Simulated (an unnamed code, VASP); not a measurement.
SiO2: VASP beside the unnamed code

File POSCAR:

```
SiO2
1.0
    4.9780000000      0.0000000000      0.0000000000
    0.0000000000      4.9780000000      0.0000000000
    0.0000000000      0.0000000000      6.9480000000
Si O
4 8
Direct
    0.3043136979      0.3043136979      0.0000000000
    0.1956863021      0.8043136979      0.2500000000
    0.6956863021      0.6956863021      0.5000000000
    0.8043136979      0.1956863021      0.7500000000
    0.2368485857      0.1149240455      0.1843524453
    0.3850759545      0.7368485857      0.4343524453
    0.7631514143      0.8850759545      0.6843524453
    0.6149240455      0.2631514143      0.9343524453
    0.7368485857      0.3850759545      0.5656475547
    0.8850759545      0.7631514143      0.3156475547
    0.2631514143      0.6149240455      0.0656475547
    0.1149240455      0.2368485857      0.8156475547
```

Contents of INCAR.step1:

```
  ALGO = Normal
  EDIFF = 1E-4
  ENCUT = 520
  GGA = PE
  ISMEAR = -1
  LASPH = T
  LCHARG = F
  LREAL = F
  LWAVE = T
  NBANDS = 44
  NELM = 100
  PREC = Accurate
  SIGMA = 0.02
```

The input INCAR.step2:

```
  ALGO = Normal
  EDIFF = 1E-8
  ENCUT = 520
  ISIF = 2
  ISMEAR = -1
  ISTART = 1
  LASPH = T
  LCHARG = F
  LEFG = T
  LMIXTAU = T
  LREAL = F
  LWAVE = F
  METAGGA = R2SCAN
  NBANDS = 44
  NELM = 100
  PREC = Accurate
  SIGMA = 0.02
```

KPOINTS

```
k-points
0
Gamma
  5 5 4
```

Input for the unnamed code:

```yaml
crystal:
  lattice:
    - [4.978, 0.0, 0.0]
    - [0.0, 4.978, 0.0]
    - [0.0, 0.0, 6.948]
  atoms:
    - { symbol: Si, position: [0.3043136979, 0.3043136979, 0.0] }
    - { symbol: Si, position: [0.1956863021, 0.8043136979, 0.25] }
    - { symbol: Si, position: [0.6956863021, 0.6956863021, 0.5] }
    - { symbol: Si, position: [0.8043136979, 0.1956863021, 0.75] }
    - { symbol: O, position: [0.2368485857, 0.1149240455, 0.1843524453] }
    - { symbol: O, position: [0.3850759545, 0.7368485857, 0.4343524453] }
    - { symbol: O, position: [0.7631514143, 0.8850759545, 0.6843524453] }
    - { symbol: O, position: [0.6149240455, 0.2631514143, 0.9343524453] }
    - { symbol: O, position: [0.7368485857, 0.3850759545, 0.5656475547] }
    - { symbol: O, position: [0.8850759545, 0.7631514143, 0.3156475547] }
    - { symbol: O, position: [0.2631514143, 0.6149240455, 0.0656475547] }
    - { symbol: O, position: [0.1149240455, 0.2368485857, 0.8156475547] }
kpoints:
  mp_grid: { grid: [5, 5, 4] }
scf:
  occupations: { method: fermi_dirac, width: 0.02 }
hamiltonian:
  xc: r2scan
  pseudopotentials: { kind: paw }
output:
  forces: true
  stress: true
  populations: true
  efg: { quadrupole_moments_barn: { O: -0.02558 }, contact_densities: true }
```

Alike in both runs: task electric field gradients; functional r2SCAN; k mesh 5 × 5 × 4; occupations fermi-dirac, width 0.02 eV; no spin polarisation.

```csv
,VASP,unnamed code
version,VASP 6.6.1,unnamed code
potentials or method,"VASP PAW PBE potentials, release 64 (Si, O)","plane-wave PAW, scalar-relativistic"
plane-wave cutoff (eV),520,500
valence electrons in the cell,64,64
```

The unnamed code gave:

| Quantity | Value |
| --- | --- |
| gap on the k mesh at the Fermi level (eV) | 6.26 |
| pressure (GPa) | -3.6 |
| traceless stress, the component that is largest in VASP (GPa) | -0.51 |
| rms of the force components (eV/Å) | 0.139 |
| size of Vzz on the site where it differs most (V/Å²) | 93.5 |

**Question.** Estimate VASP's values.

**Answer.** gap on the k mesh at the Fermi level (eV): 6.26; pressure (GPa): -3.4; traceless stress, the component that is largest in VASP (GPa): -0.54; rms of the force components (eV/Å): 0.140; size of Vzz on the site where it differs most (V/Å²): 88.9.

VASP's potentials were made for PBE, not for r2SCAN. Atom by atom the forces differ by 0.009 eV/Å (rms over components). With one functional, cell and mesh, what is left measures potentials, basis and numerics.

Time and hardware:

|  | VASP | unnamed code |
| --- | --- | --- |
| wall time | not given | 23 s |
| run on | 1 core | 1 thread |
| processor | Intel Xeon Platinum 8259CL (Skylake/Cascade Lake) | Intel Xeon Platinum 8488C (Sapphire Rapids) |
| launch command | `mpirun -np 1 vasp_std > vasp.out` | `dft run input.yaml --threads 1 --pin off --max-ram 2560MiB --backend cpu --events-out ev --progress --plain --runs-dir out` |

Each time is that of a single run on a shared host, so it is rough. A time includes anything else that the run computed. The unnamed code was a development build.
